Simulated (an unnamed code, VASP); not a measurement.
**One calculation of GeSb4Te7, two programs**

```xyz
12
Lattice="4.0845 0.0000 0.0000 -2.0422 3.5372 0.0000 0.0000 0.0000 22.4329" Properties=species:S:1:pos:R:3 pbc="T T T"
Ge    0.0000    0.0000   11.2165
Sb    2.0422    1.1791   20.5102
Sb    0.0000    2.3582    7.6820
Sb    0.0000    2.3582    1.9227
Sb    2.0422    1.1791   14.7509
Te    0.0000    2.3582   18.7709
Te    2.0422    1.1791    3.6620
Te    0.0000    0.0000   16.4860
Te    2.0422    1.1791    9.6170
Te    0.0000    2.3582   12.8159
Te    0.0000    0.0000    0.0000
Te    0.0000    0.0000    5.9469
```

Change from the starting cell: equal strain along all axes, cell held, atoms relaxed: -4.0 %.

Alike in both runs: functional PBEsol; k mesh 12 × 12 × 2; occupations gaussian, width 0.1 eV; no spin polarisation.

The unnamed code relaxed the structure, and its values are those at the end. VASP's run is a single point on that final structure, the one shown.

|  | VASP | unnamed code |
| --- | --- | --- |
| version | VASP 6.6.1 | unnamed code |
| potentials or method | VASP PAW PBE potentials, release 64 (Ge_d, Sb, Te) | scalar-relativistic, plane waves, PAW |
| plane-wave cutoff (eV) | 520 | 420 |
| valence electrons in the cell | 76 | 186 |

```csv
,VASP,unnamed code,unnamed code less VASP
gap on the k mesh at the Fermi level (eV),none,none,-
pressure (GPa),7.5,7.3,-0.17
rms of the force components (eV/Å),0.020,0.000,-0.0199
```

VASP's potentials were made for PBE, not for PBEsol. A gap of «none» marks a metal or a gap that the smearing closes. With one functional, cell and mesh, what is left measures potentials, basis and numerics. VASP's potentials hold 76 valence electrons a cell and the unnamed code's 186, so a difference there can come from the potentials and not from the codes. The unnamed code's warnings: stress scf threshold loose.

Neither program's run includes spin-orbit coupling.

Time and hardware:

- unnamed code: 180 s of wall time on 2 threads of an Intel Xeon Platinum 8488C (Sapphire Rapids), started by `dft run input.yaml --threads 2 --pin off --max-ram 5120MiB --backend cpu --events-out ev --progress --plain --runs-dir out`.

Each time is that of a single run on a shared host, so it is rough. The unnamed code's time covers its whole relaxation, of 5 steps. The unnamed code was a development build.
